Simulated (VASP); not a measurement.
Input of a VASP 6.6.1 run:

File INCAR:

```
ALGO = Normal
EDIFF = 1E-6
ENCUT = 600
GGA = PE
GGA_COMPAT = F
ISIF = 2
ISMEAR = 0
IVDW = 12
LASPH = T
LCHARG = F
LREAL = F
LWAVE = F
NBANDS = 28
NELM = 120
PREC = Accurate
SIGMA = 0.02
```

KPOINTS

```
k-points
0
Gamma
  8 8 8
```

File POSCAR:

```
BaTiO3
1.0
    3.9925091090      0.0000000000      0.0000000000
    0.0000000000      3.9925091090      0.0000000000
    0.0000000000      0.0000000000      3.9925091090
Ba Ti O
1 1 3
Direct
    0.0000000000      0.0000000000      0.0000000000
    0.5000000000      0.5000000000      0.5000000000
    0.5000000000      0.5000000000      0.0000000000
    0.0000000000      0.5000000000      0.5000000000
    0.5000000000      0.0000000000      0.5000000000
```

Potentials or basis: VASP PAW PBE potentials, release 64 (Ba_sv, Ti_sv, O).

Command:

```sh
$ cat potpaw_PBE.64/Ba_sv/POTCAR potpaw_PBE.64/Ti_sv/POTCAR potpaw_PBE.64/O/POTCAR > POTCAR
$ mpirun -np 1 vasp_std > vasp.out
```

**Question.** What does it give for the dispersion energy per atom?

**Answer.** -0.267 eV.

**Question.** What does it give for the band gap on the k mesh?

**Answer.** 1.76 eV (least direct gap 1.90 eV).

**Question.** What does it give for the pressure?

**Answer.** 1.6 GPa.

Caveat: spin-orbit coupling is left out, which moves the levels of the heavy elements. A k mesh can miss the band edges.

Time and hardware: the PBE+D3(BJ) single point behind this (5 atoms in its input) took 49 s on one MPI rank of Intel Xeon (Emerald Rapids). The host was shared with other jobs.
